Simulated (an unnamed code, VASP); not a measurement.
# SnTe: VASP beside the unnamed code

```
Sn Te
1.0
     0.00000    3.22771    2.90026
     3.22771    0.00000    2.90026
     3.22771    3.22771    0.00000
Sn Te
1 1
Direct
  0.01817 0.98183 0.98183
  0.48310 0.51690 0.51690
```

Change from the starting cell: mode 4 frozen in at -0.113 Å, strain +e along z and -e/2 along x and y -0.0700.

Alike in both runs: task single point; functional LDA; k mesh 10 × 10 × 10; occupations gaussian, width 0.03 eV; no spin polarisation.

|  | VASP | unnamed code |
| --- | --- | --- |
| version | VASP 6.6.1 | unnamed code |
| potentials or method | VASP PAW LDA potentials, release 64 (Sn_d, Te) | scalar-relativistic, plane waves, PAW |
| plane-wave cutoff (eV) | 520 | 420 |
| valence electrons in the cell | 20 | 30 |

The unnamed code gave:

- gap on the k mesh at the Fermi level (eV): 0.07
- least direct gap on the mesh (eV): 0.17
- pressure (GPa): 2.4
- traceless stress, the component that is largest in VASP (GPa): 11.27
- rms of the force components (eV/Å): 0.005

Problem. What did VASP give for the same quantities?

Solution. gap on the k mesh at the Fermi level (eV): 0.06; least direct gap on the mesh (eV): 0.16; pressure (GPa): 2.5; traceless stress, the component that is largest in VASP (GPa): 11.31; rms of the force components (eV/Å): 0.011.

LDA's correlation is that of Perdew and Zunger in VASP and of Perdew and Wang (1992) in the unnamed code. Atom by atom the forces differ by 0.006 eV/Å (rms over components). VASP's potentials hold 20 valence electrons a cell and the unnamed code's 30, so a difference there can come from the potentials and not from the codes.

Neither program's run includes spin-orbit coupling.

Cost of the runs:

|  | VASP | unnamed code |
| --- | --- | --- |
| wall time | not given | 28 s |
| run on | 1 core | 1 thread |
| processor | Intel Xeon 6975P-C (Granite Rapids) | Arm Neoverse N1 |
| launch command | `mpirun -np 1 vasp_std > vasp.out` | `dft run input.yaml --threads 1 --pin off --max-ram 2048MiB --backend cpu --events-out ev --progress --plain --runs-dir out` |

Each time is that of a single run on a shared host, so it is rough. A time includes anything else that the run computed. The unnamed code was a development build. These times show the scale of the cost.
